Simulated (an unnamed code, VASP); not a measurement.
SiW12: VASP beside the unnamed code

```xyz
13
Lattice="5.6644 0.0000 0.0000 0.0000 5.6644 0.0000 0.0000 0.0000 21.1501" Properties=species:S:1:pos:R:3 pbc="T T T"
W     1.4161    1.4161    4.0000
W     1.4161    4.2483    4.0000
W     4.2483    1.4161    4.0000
W     4.2483    4.2483    4.0000
W     0.0000    0.0000    6.0253
W     0.0000    2.8322    6.0253
W     2.8322    0.0000    6.0253
W     2.8322    2.8322    6.0253
W     1.4161    1.4161    8.0501
W     1.4161    4.2483    8.0501
W     4.2483    1.4161    8.0501
W     4.2483    4.2483    8.0501
Si    1.4161    1.4161   10.2501
```

Alike in both runs: task single point; functional PBE; dispersion D3(BJ); k mesh 5 × 5 × 1; occupations gaussian, width 0.1 eV; no spin polarisation.

|  | VASP | unnamed code |
| --- | --- | --- |
| version | VASP 6.6.1 | unnamed code |
| potentials or method | VASP PAW PBE potentials, release 64 (W_sv, Si) | scalar-relativistic, plane waves, PAW |
| plane-wave cutoff (eV) | 520 | 420 |
| valence electrons in the cell | 172 | 172 |

```tsv
	VASP	unnamed code	unnamed code less VASP
gap on the k mesh at the Fermi level (eV)	none	none	-
rms of the force components (eV/Å)	0.610	0.612	+0.0022
work function, face that differs most (eV)	4.67	4.67	-0.001
```

Atom by atom the forces differ by 0.015 eV/Å (rms over components). A gap of «none» marks a metal or a gap that the smearing closes.

Spin-orbit coupling is off throughout.

Time and hardware:

|  | VASP | unnamed code |
| --- | --- | --- |
| wall time | not given | 44 s |
| run on | 1 core | 2 threads |
| processor | Intel Xeon 8259CL | Arm Neoverse N1 |
| launch command | `mpirun -np 1 vasp_std > vasp.out` | `dft run input.yaml --threads 2 --pin off --max-ram 6144MiB --backend cpu --events-out ev --progress --plain --runs-dir out` |

Each time is that of a single run on a shared host, so it is rough. A run may also have computed things that aren't shown. The unnamed code was a development build.
